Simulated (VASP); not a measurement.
# HgH (P1) in VASP: single point with PBE

Aim: the single point of HgH with PBE.

Program: VASP 6.6.1. These are calculated values, not measurements. Logs are shortened: lines on timing, memory, paths and dates and some standing lists are left out, and cuts for length are marked.

## Step 1: The cell of the first run

The typed cell holds 4 atoms: a = 3.706 Å, b = 8.340 Å, c = 3.708 Å, α = 92.78°, β = 118.12°, γ = 87.28°.

## Step 2: Single point, PBE

INCAR

```
  PREC = Accurate
  ENCUT = 550
  EDIFF = 1E-6
  ISMEAR = 0
  SIGMA = 0.02
  LREAL = F
  LASPH = T
  NELM = 120
  ALGO = Normal
  ISIF = 2
  LWAVE = F
  LCHARG = T
  GGA = PE
  LELF = T
  LVHAR = T
  NBANDS = 29
  GGA_COMPAT = F
```

KPOINTS

```
regular mesh
0
Gamma
  8 4 8
```

POSCAR

```
HgH
1.0
    3.7036326428      0.1041355335      0.0567786335
    0.1635958509      8.3375534446     -0.0986697705
   -1.7950286290     -0.1065927907      3.2424972837
Hg H
2 2
Direct
    0.8784837391      0.2492840861      0.8690787693
    0.3737969652      0.7502674721      0.3768504424
    0.1970980154     -0.0957369040      0.5549904404
    0.5503538855      0.5961853458      0.1988129531
```

Potentials or basis: VASP PAW PBE potentials, release 64 (Hg_sv_GW, H).

Run with:

```
$ cat potpaw_PBE.64/Hg_sv_GW/POTCAR potpaw_PBE.64/H/POTCAR > POTCAR
$ mpirun -np 1 vasp_std > vasp.out
```

OUTCAR:

```text
PREC = Accurate
   ENCUT = 550
   EDIFF = 1E-6
   ISMEAR = 0
   LREAL = F
   LASPH = T
   NELM = 120
   ISIF = 2
   GGA = PE

 ion  position               nearest neighbor table
   1  0.878  0.249  0.869-
   2  0.374  0.750  0.377-   3 1.66   4 1.66
   3  0.197  0.904  0.555-   2 1.66
   4  0.550  0.596  0.199-   2 1.66

  LATTYP: Found a triclinic cell.
 ALAT       =     3.7077322499
 B/A-ratio  =     0.9994064096
 C/A-ratio  =     2.2492837795
 COS(alpha) =     0.0475204293
 COS(beta)  =     0.0485848782
 COS(gamma) =     0.4712909570

  Lattice vectors:

 A1 = (  -1.7950286290,  -0.1065927907,   3.2424972837)
 A2 = (  -3.7036326428,  -0.1041355335,  -0.0567786335)
 A3 = (  -0.1635958509,  -8.3375534446,   0.0986697705)

Analysis of symmetry for initial positions (statically):
=====================================================================
 Subroutine PRICEL returns:
 Original cell was already a primitive cell.

 Routine SETGRP: Setting up the symmetry group for a
 triclinic supercell.

 Subroutine GETGRP returns: Found  1 space group operations
 (whereof  1 operations were pure point group operations)
 out of a pool of  2 trial point group operations.

The static configuration has the point symmetry C_1 .

Analysis of symmetry for dynamics (positions and initial velocities):
=====================================================================
 Subroutine PRICEL returns:
 Original cell was already a primitive cell.

 Routine SETGRP: Setting up the symmetry group for a
 triclinic supercell.

 Subroutine GETGRP returns: Found  1 space group operations
 (whereof  1 operations were pure point group operations)
 out of a pool of  2 trial point group operations.

The dynamic configuration has the point symmetry C_1 .

 Subroutine INISYM returns: Found  1 space group operations
 (whereof  1 operations are pure point group operations),
 and found     1 'primitive' translations

----------------------------------------------------------------------------------------

                                     Primitive cell

  volume of cell :     100.8989

  direct lattice vectors                    reciprocal lattice vectors
     3.703632643  0.104135534  0.056778634     0.267832346 -0.003501963  0.148155388
     0.163595851  8.337553445 -0.098669771    -0.003406494  0.120030481  0.002060026
[... 82 lines left out ...]
   ICHARG =      2    charge: 1-file 2-atom 10-const
   ISPIN  =      1    spin polarized calculation?
   LNONCOLLINEAR =      F non collinear calculations
   LSORBIT =      F    spin-orbit coupling
   LASPH  =      T    aspherical Exc in radial PAW
   ENCUT  =  550.0 eV  40.42 Ry    6.36 a.u.   7.09 15.95  7.09*2*pi/ulx,y,z
   NELM   =    120;   NELMIN=  2; NELMDL= -5     # of ELM steps
   EDIFF  = 0.1E-05   stopping-criterion for ELM
   LREAL  =      F    real-space projection
   EDIFFG = 0.1E-04   stopping-criterion for IOM
   NSW    =      0    number of steps for IOM
   IBRION =     -1    ionic relax: 0-MD 1-quasi-New 2-CG
   NFREE  =      0    steps in history (QN), initial steepest desc. (CG)
   ISIF   =      2    stress and relaxation
   ISYM   =      2    0-nonsym 1-usesym 2-fastsym
   POTIM  = 0.5000    time-step for ionic-motion
   TEBEG  =    0.0;   TEEND  =   0.0 temperature during run
   PSTRESS=    0.0 pullay stress
   NELECT =      42.0000    total number of electrons
   NUPDOWN=      -1.0000    fix difference up-down
   EMIN   =  10.00;   EMAX   =-10.00  energy-range for DOS
   EFERMI =   0.00;   METHOD = LEGACY
   ISMEAR =     0;   SIGMA  =   0.02  broadening in eV -4-tet -1-fermi 0-gaus
   EFERMI_NEDOS =   21; number of points for ismear=-14 and -15
   IALGO  =     38    algorithm
   IMIX   =      4    mixing-type and parameters
     AMIX     =   0.40;   BMIX     =  1.00
     AMIX_MAG =   1.60;   BMIX_MAG =  1.00
  volume/ion in A,a.u.               =      25.22       170.22
  Fermi-wavevector in a.u.,A,eV,Ry     =   1.222351  2.309908 20.329028  1.494141
  Thomas-Fermi vector in A             =   2.357501
   LORBIT       =      0    0 simple, 1 ext, 2 COOP (PROOUT), +10 PAW based schemes
   GGA     = PE    functional components
   LHFCALC =     F    Hartree Fock is set to
   AEXX    =    0.0000 exact exchange contribution
   IVDW    =     0    specifies the selected vdW correction
   LEPSILON=     F    determine dielectric tensor
   LRPA    =     F    only Hartree local field effects (RPA)
 non-spin polarized calculation
 Gauss-broadening in eV      SIGMA  =   0.02
  energy-cutoff  :      550.00
  volume of cell :      100.90
 maximum number of plane-waves:      2976
   NGX = 15   NGY = 31   NGZ = 15

 number of electron      42.0000007 magnetization

 Free energy of the ion-electron system (eV)
  ---------------------------------------------------
  ext. energy  EPLUGINS =         0.00000000
  ---------------------------------------------------
  free energy    TOTEN  =        -6.14383497 eV

  energy without entropy =       -6.14383497  energy(sigma->0) =       -6.14383497

 E-fermi :  -0.1344     XC(G=0):  -7.7498

 val. band max:       -0.3115985306   @ k =   0.3750  -0.0000   0.3750
 cond. band min:       1.3475154940   @ k =   0.0000   0.5000   0.5000
 fundamental gap:      1.6591140245
 Fermi energy:        -0.1344447926

 k-point     1 :       0.0000    0.0000    0.0000
  band No.  band energies     occupation
      1    -114.7282      2.00000
      2    -112.9754      2.00000
      3     -63.1719      2.00000
      4     -63.0030      2.00000
      5     -62.9749      2.00000
      6     -61.3256      2.00000
[... 757 lines left out ...]
     28       9.1069      0.00000
     29       9.7670      0.00000

 [... further k-points ...]
[... 5 lines left out ...]
  --------------------------------------------------------------------------------------
  -------------------------------------------------------------------------------------
  Total       -0.1052804     -0.0586878     -0.1078137     -0.0019469      0.0012548     -0.0012065
  in kB       -1.6717527     -0.9319057     -1.7119789     -0.0309149      0.0199251     -0.0191576
  external PRESSURE =      -1.4385458 kB  Pullay stress =       0.0000000 kB

 VOLUME and BASIS-vectors are now :
 -----------------------------------------------------------------------------
  energy-cutoff  :      550.00
  volume of cell :      100.90
      direct lattice vectors                 reciprocal lattice vectors
     3.703632643  0.104135534  0.056778634     0.267832346 -0.003501963  0.148155388
     0.163595851  8.337553445 -0.098669771    -0.003406494  0.120030481  0.002060026
    -1.795028629 -0.106592791  3.242497284    -0.004793612  0.003713871  0.305872639

 POSITION                                       TOTAL-FORCE (eV/Angst)
 -----------------------------------------------------------------------------------
      1.73434      2.07726      2.84327        -0.000425      0.001193      0.000225
      0.83069      6.25415      1.16913        -0.000459     -0.002945      0.000038
     -0.11831      7.50071      1.72152        -0.005700      0.007129      0.003294
      1.77897      5.00685      0.61707         0.006584     -0.005377     -0.003558
 -----------------------------------------------------------------------------------
    total drift:                               -0.000625      0.000329      0.000002

  FREE ENERGIE OF THE ION-ELECTRON SYSTEM (eV)
  ---------------------------------------------------
  free  energy   TOTEN  =        -6.1438349728 eV

  energy  without entropy=       -6.1438349728  energy(sigma->0) =       -6.14383497
```

OSZICAR:

```text
N       E                     dE             d eps       ncg     rms          rms(c)
DAV:   1     0.776861187988E+03    0.77686E+03   -0.27198E+04  8864   0.169E+03
DAV:   2     0.948212857881E+02   -0.68204E+03   -0.62840E+03  7656   0.792E+02
DAV:   3    -0.874593945500E+00   -0.95696E+02   -0.93456E+02 10313   0.235E+02
DAV:   4    -0.665524115728E+01   -0.57806E+01   -0.57656E+01 10684   0.882E+01
DAV:   5    -0.689233593177E+01   -0.23709E+00   -0.23706E+00 10615   0.172E+01    0.376E+01
DAV:   6    -0.625480167169E+01    0.63753E+00   -0.97962E-01 11216   0.122E+01    0.249E+01
DAV:   7    -0.618556336621E+01    0.69238E-01   -0.96587E-01 10678   0.507E+00    0.181E+00
DAV:   8    -0.614546364430E+01    0.40100E-01   -0.11002E-01 10195   0.257E+00    0.643E-01
DAV:   9    -0.614385591927E+01    0.16077E-02   -0.17775E-02 10261   0.664E-01    0.588E-01
DAV:  10    -0.614382704653E+01    0.28873E-04   -0.11059E-03 11001   0.326E-01    0.941E-02
DAV:  11    -0.614383804142E+01   -0.10995E-04   -0.10040E-04 10424   0.930E-02    0.255E-02
DAV:  12    -0.614383684444E+01    0.11970E-05   -0.90887E-06  8255   0.216E-02    0.985E-03
DAV:  13    -0.614383515626E+01    0.16882E-05   -0.54552E-06  7727   0.150E-02    0.194E-02
DAV:  14    -0.614383497277E+01    0.18349E-06   -0.16653E-06  7830   0.781E-03
   1 F= -.61438350E+01 E0= -.61438350E+01  d E =-.749590E-38
```

It took 3.3 min on 1 thread of AMD EPYC 9R45 (Zen 5), shared host; peak memory 0.49 GiB.

Results:

```
Free energy            : -6.1438 eV
Pressure               : -0.1 GPa
Largest force          : 0.010 eV/Å
Band gap on the k mesh : 1.66 eV (least direct gap 2.11 eV)
```

Forces in eV/Å, atoms in the order of the input:
```
Hg   0.000  0.001  0.000
Hg   0.000 -0.003  0.000
H   -0.006  0.007  0.003
H    0.007 -0.005 -0.004
```

Stress tensor (GPa, compression positive):
```
-0.17  0.00  0.00
 0.00 -0.09  0.00
 0.00  0.00 -0.17
```

Levels at points of the mesh, in eV from the valence-band top:
```csv
k point,band 18,band 19,band 20,band 21,band 22,band 23,band 24,band 25
"(0.00, 0.00, 0.00)",-4.28,-4.26,-2.99,-2.54,3.91,6.11,7.82,9.83
"(0.50, 0.00, 0.00)",-4.10,-3.00,-2.11,-0.35,2.07,2.48,4.30,6.74
"(0.00, 0.50, 0.00)",-4.28,-4.26,-3.62,-1.69,2.91,7.06,7.63,9.96
"(0.50, 0.50, 0.00)",-4.10,-2.98,-2.13,-0.45,1.66,2.97,5.56,5.87
"(0.00, 0.00, 0.50)",-4.10,-3.01,-2.12,-0.35,2.07,2.48,4.29,6.74
"(0.50, 0.00, 0.50)",-4.08,-2.63,-2.57,-0.14,2.64,3.09,3.91,6.51
"(0.00, 0.50, 0.50)",-4.10,-2.98,-2.13,-0.45,1.66,2.97,5.55,5.87
"(0.50, 0.50, 0.50)",-4.08,-2.64,-2.51,-0.24,2.21,3.64,4.47,6.20
```

Caveat: spin-orbit coupling is left out, which moves the levels of the heavy elements. A k mesh can miss the band edges.
